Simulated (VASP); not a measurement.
# Ga16GeN14 (a cell with a defect) in VASP: electric field gradients with PBE

Aim: the electric field gradients of Ga16GeN14 (a cell with a defect) with PBE.

Program: VASP 6.6.1. These are calculated values, not measurements. Logs are shortened: lines on timing, memory, paths and dates and some standing lists are left out, and cuts for length are marked.

## 1. The cell of the first run

The cell holds a defect, 31 atoms: a = 6.437 Å, b = 6.437 Å, c = 10.487 Å, α = 90.00°, β = 90.00°, γ = 120.00°.

## 2. Electric field gradients, PBE, collinear spin

Contents of INCAR:

```
PREC     = Accurate       # precision mode
ENCUT    = 520            # plane-wave cutoff, eV
EDIFF    = 1E-8           # SCF threshold, eV
ISMEAR   = 0              # smearing method
SIGMA    = 0.01           # smearing width, eV
LREAL    = False          # projectors in reciprocal space
LASPH    = True           # aspherical terms in the spheres
NELM     = 200            # most SCF steps
ALGO     = Normal         # electronic algorithm
ISIF     = 2              # what is computed and relaxed
LWAVE    = False          # write WAVECAR
LCHARG   = False          # write CHGCAR
ISPIN    = 2              # spin polarisation
MAGMOM   = 0 0.01 0 0 0 0.03 0 0 0 0 0 0 0 0.02 0 0 0.11 0 0.02 0.04 0 0.01 0 0 0 0 0.11 0 0 0.02 0.16 # initial moments
LORBIT   = 11             # projections on sites
NUPDOWN  = 1.0            # fixed moment
GGA      = PE             # functional
LEFG     = True         
NELECT   = 291.0        
NBANDS   = 171            # bands
GGA_COMPAT= False
```

Contents of KPOINTS:

```
Automatic mesh
0
Gamma
  1 1 1
  0.25 0.25 0.25
```

Contents of POSCAR:

```
Ga16GeN14
1.0
    6.4372426918      0.0000000000      0.0000000000
   -3.2186213459      5.5748157015      0.0000000000
    0.0000000000      0.0000000000     10.4870679887
Ga N Ge
16 14 1
Direct
    0.3287492073      0.1576493799      0.2491139917
    0.1471967529      0.3128973279      0.5125791003
    0.3426801650      0.1724330098      0.7549805905
    0.1811990371      0.3460843865      0.9991850163
    0.3206425244      0.6099000044      0.1949983420
    0.1477338320      0.8503137905      0.5137390285
    0.3386018400      0.6697262179      0.7472216634
    0.1696397136      0.8428313688      0.9929245066
    0.7471981171      0.1053130792      0.2661145294
    0.6642913244      0.3400053935      0.5019928627
    0.8393584927      0.1745333550      0.7563524047
    0.6743640156      0.3386027055      1.0031074856
    0.8399374945      0.6674320012      0.2506212368
    0.6864636594      0.8512366121      0.5136394606
    0.8351933822      0.6638250930      0.7538495352
    0.6831081022      0.8456269958      0.9914687603
    0.3278922139      0.1693978628      0.4375233700
    0.3454662887      0.1776065455      0.9405609735
    0.1689846622      0.3305028983      0.6966493194
    0.1643884444      0.8320835971      0.1796843340
    0.3444165002      0.6811859258      0.9356394081
    0.1685291853      0.8394361766      0.6959790342
    0.8306323006      0.1705822452      0.4402655605
    0.6666392148      0.3300971717      0.1922562137
    0.8473992052      0.1809547975      0.9427864277
    0.6708118201      0.3352145612      0.6889712214
    0.8301131867      0.6710657111      0.4395637208
    0.6774155385      0.8264448967      0.1749108419
    0.8369632225      0.6660626182      0.9383528776
    0.6780759377      0.8414862816      0.6977454201
    0.3292479537      0.6661346599      0.4092911928
```

Potentials or basis: VASP PAW PBE potentials, release 64 (Ga_d, N, Ge_d).

Launch:

```bash
> cat potpaw_PBE.64/Ga_d/POTCAR potpaw_PBE.64/N/POTCAR potpaw_PBE.64/Ge_d/POTCAR > POTCAR
> mpirun -np 1 vasp_std > vasp.out
```

OUTCAR:

```text
PREC = Accurate
   ENCUT = 520
   EDIFF = 1E-8
   ISMEAR = 0
   LREAL = False
   LASPH = True
   NELM = 200
   ISIF = 2
   ISPIN = 2
   LORBIT = 11
   NUPDOWN = 1.0
   GGA = PE
   NELECT = 291.0

 ion  position               nearest neighbor table
   1  0.329  0.158  0.249-  20 1.96  24 1.98  17 1.98   9 2.88
   2  0.147  0.313  0.513-  23 1.92  19 1.93  17 1.97  31 2.25
   3  0.343  0.172  0.755-  18 1.95  19 1.95  26 1.96  22 1.96
   4  0.181  0.346  0.999-  25 1.95  18 1.95  21 1.98   5 2.53
   5  0.321  0.610  0.195-  28 2.02  20 2.13  31 2.27   4 2.53
   6  0.148  0.850  0.514-  22 1.92  27 1.94  17 1.95  31 2.31
[... 23 lines left out ...]
  30  0.678  0.841  0.698-  14 1.93  11 1.96  15 1.96   7 1.96
  31  0.329  0.666  0.409-   2 2.25   5 2.27  14 2.27   6 2.31

  LATTYP: Found a hexagonal cell.
 ALAT       =     6.4372426918
 C/A-ratio  =     1.6291242215

  Lattice vectors:

 A1 = (   6.4372426918,   0.0000000000,   0.0000000000)
 A2 = (  -3.2186213459,   5.5748157015,   0.0000000000)
 A3 = (   0.0000000000,   0.0000000000,  10.4870679887)

Analysis of symmetry for initial positions (statically):
=====================================================================
 Subroutine PRICEL returns:
 Original cell was already a primitive cell.

 Routine SETGRP: Setting up the symmetry group for a
 hexagonal supercell.

 Subroutine GETGRP returns: Found  1 space group operations
 (whereof  1 operations were pure point group operations)
 out of a pool of 24 trial point group operations.

The static configuration has the point symmetry C_1 .

Analysis of symmetry for dynamics (positions and initial velocities):
=====================================================================
 Subroutine PRICEL returns:
 Original cell was already a primitive cell.

 Routine SETGRP: Setting up the symmetry group for a
 hexagonal supercell.

 Subroutine GETGRP returns: Found  1 space group operations
 (whereof  1 operations were pure point group operations)
 out of a pool of 24 trial point group operations.

The dynamic configuration has the point symmetry C_1 .

Analysis of structural, dynamic, and magnetic symmetry:
=====================================================================
 Subroutine PRICEL returns:
 Original cell was already a primitive cell.

 Routine SETGRP: Setting up the symmetry group for a
 hexagonal supercell.

 Subroutine GETGRP returns: Found  1 space group operations
 (whereof  1 operations were pure point group operations)
 out of a pool of 24 trial point group operations.

The overall configuration has the point symmetry C_1 .

 Subroutine INISYM returns: Found  1 space group operations
 (whereof  1 operations are pure point group operations),
 and found     1 'primitive' translations

----------------------------------------------------------------------------------------

                                     Primitive cell

  volume of cell :     376.3436

  direct lattice vectors                    reciprocal lattice vectors
     6.437242692  0.000000000  0.000000000     0.155346015  0.089689064  0.000000000
    -3.218621346  5.574815702  0.000000000     0.000000000  0.179378127  0.000000000
     0.000000000  0.000000000 10.487067989     0.000000000  0.000000000  0.095355537

  length of vectors
     6.437242692  6.437242692 10.487067989     0.179378127  0.179378127  0.095355537

  position of ions in fractional coordinates (direct lattice)
     0.328749207  0.157649380  0.249113992
     0.147196753  0.312897328  0.512579100
     0.342680165  0.172433010  0.754980590
     0.181199037  0.346084387  0.999185016
     0.320642524  0.609900004  0.194998342
     0.147733832  0.850313791  0.513739028
[... 23 lines left out ...]
     0.678075938  0.841486282  0.697745420
     0.329247954  0.666134660  0.409291193

  ion indices of the primitive-cell ions
   primitive index   ion index
                 1           1
                 2           2
                 3           3
                 4           4
                 5           5
                 6           6
[... 120 lines left out ...]
  ext. energy  EPLUGINS =         0.00000000
  ---------------------------------------------------
  free energy    TOTEN  =      -183.95934306 eV

  energy without entropy =     -183.95934306  energy(sigma->0) =     -183.95934306

 E-fermi :   5.9312     XC(G=0): -11.5294

 val. band max:        5.9624358850   @ k =   0.2500   0.2500   0.2500
 cond. band min:       6.1667226979   @ k =  -0.2500   0.5000   0.2500
 fundamental gap:      0.2042868128
 Fermi energy:         6.0414626868

 spin component 1

 k-point     1 :       0.2500    0.2500    0.2500
  band No.  band energies     occupation
      1     -17.1761      1.00000
      2     -17.1466      1.00000
      3     -17.1184      1.00000
      4     -17.0871      1.00000
      5     -17.0582      1.00000
      6     -10.5602      1.00000
[... 949 lines left out ...]
    156      10.7558      0.00000
    157      10.8290      0.00000
 Fermi energy:         5.9312249866

 spin component 2

 k-point     1 :       0.2500    0.2500    0.2500
  band No.  band energies     occupation
      1     -17.1115      1.00000
      2     -17.0842      1.00000
      3     -17.0651      1.00000
      4     -17.0608      1.00000
      5     -17.0269      1.00000
      6     -10.5257      1.00000
[... 949 lines left out ...]
    156      10.7859      0.00000
    157      10.8492      0.00000
 [bands above 157 left out]

------------------------ aborting loop because EDIFF is reached ----------------------------------------

  FORCE on cell =-STRESS in cart. coord.  units (eV):
  Direction    XX          YY          ZZ          XY          YZ          ZX
  --------------------------------------------------------------------------------------
  -------------------------------------------------------------------------------------
  Total        4.5177555      2.8175317     12.2715254      2.6146888     -2.5477295     -1.8049664
  in kB       19.2330794     11.9948525     52.2425841     11.1313058    -10.8462450     -7.6841391
  external PRESSURE =      27.8235053 kB  Pullay stress =       0.0000000 kB

 VOLUME and BASIS-vectors are now :
 -----------------------------------------------------------------------------
  energy-cutoff  :      520.00
  volume of cell :      376.34
      direct lattice vectors                 reciprocal lattice vectors
     6.437242692  0.000000000  0.000000000     0.155346015  0.089689064  0.000000000
    -3.218621346  5.574815702  0.000000000     0.000000000  0.179378127  0.000000000
     0.000000000  0.000000000 10.487067989     0.000000000  0.000000000  0.095355537

 POSITION                                       TOTAL-FORCE (eV/Angst)
 -----------------------------------------------------------------------------------
      1.60882      0.87887      2.61248         0.008332     -0.050856      0.091616
     -0.05956      1.74434      5.37545         0.471001     -0.220296      0.088624
      1.65092      0.96128      7.91753        -0.025465     -0.012827     -0.022880
      0.05251      1.92936     10.47852         0.070166     -0.075943      0.024711
      0.10102      3.40008      2.04496        -0.281061     -0.109841      0.053545
     -1.78584      4.74034      5.38762         0.320537     -0.149045     -0.343957
[... 23 lines left out ...]
      1.65651      4.69113      7.31730        -0.020778     -0.001867     -0.072013
     -0.02459      3.71358      4.29226        -0.371904      0.157579      0.001766
 -----------------------------------------------------------------------------------
    total drift:                                0.001675     -0.002503     -0.000132

  FREE ENERGIE OF THE ION-ELECTRON SYSTEM (eV)
  ---------------------------------------------------
  free  energy   TOTEN  =      -183.9593430628 eV

  energy  without entropy=     -183.9593430628  energy(sigma->0) =     -183.95934306

 Electric field gradients (V/A^2)
---------------------------------------------------------------------
 ion       V_xx      V_yy      V_zz      V_xy      V_xz      V_yz
---------------------------------------------------------------------
   1      58.002   -26.494   -31.508   -56.104    51.281   -39.734
   2      22.211    10.133   -32.344    -3.531   -12.000    18.698
   3       1.431     7.889    -9.320    -3.005     1.544    -0.728
   4     -21.281   -17.016    38.298     1.891    -2.851   -24.581
   5      65.342    -4.630   -60.713   -16.606    21.853   -35.100
   6      20.262    18.827   -39.089   -10.804    -1.837    -5.332
[... 23 lines left out ...]
  30       3.736     5.298    -9.035     1.077    -1.993    -0.925
  31      73.691     4.534   -78.225   -35.283    32.480   -32.644
---------------------------------------------------------------------

 Electric field gradients after diagonalization (V/A^2)
 (convention: |V_zz| > |V_xx| > |V_yy|)
----------------------------------------------------------------------
 ion       V_xx      V_yy      V_zz     asymmetry (V_yy - V_xx)/ V_zz
----------------------------------------------------------------------
   1     -68.833   -45.158   113.991       0.208
   2      28.641    12.361   -41.002       0.397
   3       9.155     0.388    -9.543       0.919
   4     -26.474   -21.330    47.804       0.108
   5      75.763     2.969   -78.732       0.925
   6      30.450     9.262   -39.712       0.534
[... 23 lines left out ...]
  30       6.054     3.323    -9.377       0.291
  31     -92.025    -6.894    98.919       0.861
----------------------------------------------------------------------

           NMR quadrupolar parameters

 Cq : quadrupolar parameter    Cq=e*Q*V_zz/h
 eta: asymmetry parameters     (V_yy - V_xx)/ V_zz
 Q  : nuclear electric quadrupole moment in mb (millibarn)
----------------------------------------------------------------------
 ion       Cq(MHz)       eta       Q (mb)
----------------------------------------------------------------------
   1       0.276       0.208       1.000
   2      -0.099       0.397       1.000
   3      -0.023       0.919       1.000
   4       0.116       0.108       1.000
   5      -0.190       0.925       1.000
   6      -0.096       0.534       1.000
[... 23 lines left out ...]
  30      -0.023       0.291       1.000
  31       0.239       0.861       1.000
----------------------------------------------------------------------

 total charge

# of ion       s       p       d       tot
------------------------------------------
    1        0.806   0.744  10.101  11.651
    2        0.855   0.929  10.146  11.929
    3        0.790   0.880  10.173  11.843
    4        0.821   0.839  10.102  11.762
    5        0.855   0.823  10.044  11.722
    6        0.845   0.924  10.145  11.914
[... 23 lines left out ...]
   30        1.237   2.485   0.000   3.722
   31        1.185   1.504  10.026  12.716
--------------------------------------------------
tot         31.497  49.957 172.353 253.807

 magnetization (x)

# of ion       s       p       d       tot
------------------------------------------
    1       -0.000   0.002   0.000   0.002
    2        0.005   0.041   0.015   0.060
    3       -0.000   0.001   0.001   0.002
    4       -0.001  -0.001   0.000  -0.002
    5       -0.002  -0.002   0.003  -0.001
    6        0.005   0.042   0.015   0.061
[... 23 lines left out ...]
   30        0.001   0.010   0.000   0.011
   31        0.006   0.247   0.006   0.260
--------------------------------------------------
tot          0.035   0.623   0.059   0.717
```

It took 47 min on 1 thread of Intel Xeon Platinum 8259CL at 2.50GHz (Skylake/Cascade Lake), shared host; peak memory 0.89 GiB.

What came out:

```yaml
Free_energy: -183.9593 eV
Largest_force: 0.527 eV/Å
Net_moment: 1.00 μB per cell
Site_moments: Ga +0.00, +0.06, -0.00, +0.01, +0.05 (each value once); N +0.07, +0.00, +0.02, +0.03, -0.00, +0.01, +0.04, +0.08 (each value once); Ge +0.26 μB
Largest_electric_field_gradient_by_atom: Ga +114.0, -41.0, -9.5, +47.8, -78.7, -39.7, +10.7, -13.7, +226.1, -18.5, +7.9, +14.4, -17.6, -16.5, -14.3 (each value once); N -16.0, -13.4, -12.4, -30.3, -9.5, -12.6, -16.8, -20.7, -14.3, -7.7, +13.0, -29.6, -14.7, -9.4; Ge +98.9 V/Å²
Valence_electrons_inside_the_program's_atomic_spheres: Ga 11.65, 11.93, 11.84, 11.76, 11.72, 11.91, 11.79, 11.78, 11.77, 11.82, 11.85, 11.86 (each value once); N 3.69, 3.73, 3.68, 3.70, 3.72, 3.71, 3.74 (each value once); Ge 12.72
```

Forces in eV/Å, atoms in the order of the input:
```
Ga   0.008 -0.051  0.092
Ga   0.471 -0.220  0.089
Ga  -0.025 -0.013 -0.023
Ga   0.070 -0.076  0.025
Ga  -0.281 -0.110  0.054
Ga   0.321 -0.149 -0.344
Ga  -0.087  0.071  0.029
Ga   0.031 -0.017  0.107
Ga   0.123  0.269 -0.243
Ga  -0.162  0.096 -0.026
Ga  -0.084  0.026  0.015
Ga   0.056 -0.025  0.041
Ga   0.195 -0.069  0.128
Ga   0.327 -0.314  0.172
Ga  -0.014  0.045 -0.002
Ga   0.025 -0.022 -0.223
N   -0.153  0.154 -0.050
N   -0.088 -0.016  0.023
N   -0.063  0.029 -0.097
N    0.040  0.097 -0.109
N    0.070  0.032 -0.045
N   -0.026  0.049  0.124
N   -0.135 -0.022  0.143
N   -0.147 -0.033  0.008
N   -0.004  0.003  0.015
N    0.006 -0.028  0.027
N   -0.120  0.054 -0.019
N    0.037  0.037  0.146
N    0.000  0.044  0.014
N   -0.021 -0.002 -0.072
Ge  -0.372  0.158  0.002
```

Electric field gradients, principal values (V/Å²):
```tsv
atom	least	middle	greatest (by size)
1 Ga	-45.158	-68.833	113.991
2 Ga	12.361	28.641	-41.002
3 Ga	0.388	9.155	-9.543
4 Ga	-21.330	-26.474	47.804
5 Ga	2.969	75.763	-78.732
6 Ga	9.262	30.450	-39.712
7 Ga	-2.136	-8.588	10.723
8 Ga	3.545	10.178	-13.723
9 Ga	-85.815	-140.324	226.140
10 Ga	1.070	17.471	-18.541
11 Ga	-1.185	-6.746	7.931
12 Ga	-5.692	-8.678	14.370
13 Ga	1.524	16.078	-17.602
14 Ga	11.847	27.833	-39.680
15 Ga	2.882	13.588	-16.469
16 Ga	2.077	12.195	-14.271
17 N	6.005	10.006	-16.011
18 N	4.228	9.187	-13.414
19 N	3.860	8.492	-12.352
20 N	2.628	27.667	-30.295
21 N	2.064	7.444	-9.508
22 N	4.892	7.742	-12.633
23 N	2.963	13.873	-16.836
24 N	3.556	17.155	-20.711
25 N	2.600	11.713	-14.313
26 N	2.764	4.902	-7.665
27 N	-5.003	-8.004	13.007
28 N	7.292	22.356	-29.648
29 N	4.492	10.220	-14.712
30 N	3.323	6.054	-9.377
31 Ge	-6.894	-92.025	98.919
```

Caveat: the k points lie up to 0.56 Å⁻¹ apart; the cell carries a net charge on a neutralising background, which shifts energy and pressure; the cell is charged against a uniform background, so pressure and absolute levels hang on convention; without QUAD_EFG the Cq values of the log hold for a quadrupole moment of 1 mb, not for the nuclei; the total moment is fixed, so each spin has its own Fermi level and the state may be an excited one.
